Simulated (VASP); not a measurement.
Input of a VASP 6.6.1 run:

Contents of INCAR:

```
SYSTEM = BN
PREC = Accurate
ENCUT = 600
EDIFF = 1E-8
ISMEAR = 0
SIGMA = 0.01
LREAL = .False.
LASPH = .True.
NELM = 60
ALGO = Normal
ISIF = 3
LWAVE = .False.
LCHARG = .False.
GGA = PS
IBRION = 6
NFREE = 2
POTIM = 0.015
NSW = 1
```

Contents of KPOINTS:

```
regular mesh
0
Gamma
  12 12 4
  0 0 0
```

Contents of POSCAR:

```
BN
1.0
    2.4801602610      0.0000000000      0.0000000000
   -1.2400801305      2.1478817915      0.0000000000
    0.0000000000      0.0000000000      5.4562130883
B N
2 2
Direct
    0.3333333333      0.6666666667      0.2500000000
    0.6666666667      0.3333333333      0.7500000000
    0.3333333333      0.6666666667      0.7500000000
    0.6666666667      0.3333333333      0.2500000000
```

Potentials or basis: VASP PAW PBE potentials, release 64 (B, N).

Run with:

```bash
$ cat potpaw_PBE.64/B/POTCAR potpaw_PBE.64/N/POTCAR > POTCAR
$ mpirun -np 1 vasp_std > vasp.out
```

Question: Predict the Voigt bulk modulus.

Answer: 344 GPa.

Question: Predict the highest phonon frequency at Γ, LO-TO splitting left out.

Answer: 1417 cm⁻¹.

Elastic tensor in Voigt notation (GPa, in the Cartesian axes of the cell as first typed):
```
1116  297   35    0    0    0
 297 1116   35    0    0    0
  35   35  132    0    0    0
   0    0    0   25    0    0
   0    0    0    0   25    0
   0    0    0    0    0  410
```

On the elastic constants: the pressures along x, y and z are 15.4, 15.4 and 14.7 GPa, from the first "in kB" line of OUTCAR. VASP's IBRION = 6 tables leave the pressure out of the nine constants of the upper-left block (C11, C12, …, C33). This is a convention, and it matters only for a stressed cell: the moduli and the test of stability need the slopes of stress against strain, which include it. So each of those nine had the mean of the pressures along its two axes added, and the others, such as C44, are unchanged. For a stress that isn't hydrostatic this is approximate, and the constants may still be off by about 0.77 GPa. That makes C11 1116 GPa in place of 1101, and the Voigt bulk modulus 344 GPa in place of 329.

Caveat: the cell is under stress, which shifts elastic constants; the PAW data sets were made with another functional, which shifts forces and pressure a little.

Run time: the PBEsol elastic-constant run behind this (4 atoms in its input) took 8 min on one MPI rank of Intel Xeon Platinum 8488C (Sapphire Rapids). The host was shared with other jobs.
